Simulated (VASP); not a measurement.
A run of VASP 6.6.1:

INCAR

```
  ALGO = Normal
  DIPOL = 0.5 0.5 0.319
  EDIFF = 1E-6
  ENCUT = 400
  GGA = PE
  GGA_COMPAT = F
  IDIPOL = 3
  ISIF = 2
  ISMEAR = 0
  LASPH = T
  LCHARG = F
  LDIPOL = T
  LREAL = F
  LWAVE = F
  NBANDS = 32
  NELM = 120
  NELMDL = -8
  PREC = Accurate
  SIGMA = 0.1
```

The input KPOINTS:

```
k-points
0
Gamma
  9 9 1
```

POSCAR

```
Zr
1.0
    3.2327898571      0.0000000000      0.0000000000
   -1.6163949286      2.7996781414      0.0000000000
    0.0000000000      0.0000000000     24.6820671913
Zr
4
Direct
    0.6666666667      0.3333333333      0.1620609801
    0.3333333333      0.6666666667      0.2667750558
    0.6666666667      0.3333333333      0.3743912263
    0.3333333333      0.6666666667      0.4733018147
```

Potentials or basis: VASP PAW PBE potentials, release 64 (Zr_sv).

Command:

```bash
$ cat potpaw_PBE.64/Zr_sv/POTCAR > POTCAR
$ mpirun -np 1 vasp_std > vasp.out
```

Hardware: 1 thread of Intel Xeon 8481C, with other jobs on the host.

**Question.** How long does it take, and how much memory?

**Answer.** Wall time 3.7 min on 1 thread of Intel Xeon 8481C, on a shared host, peak memory 0.29 GiB. Counts: scf iterations 34, k points 12.
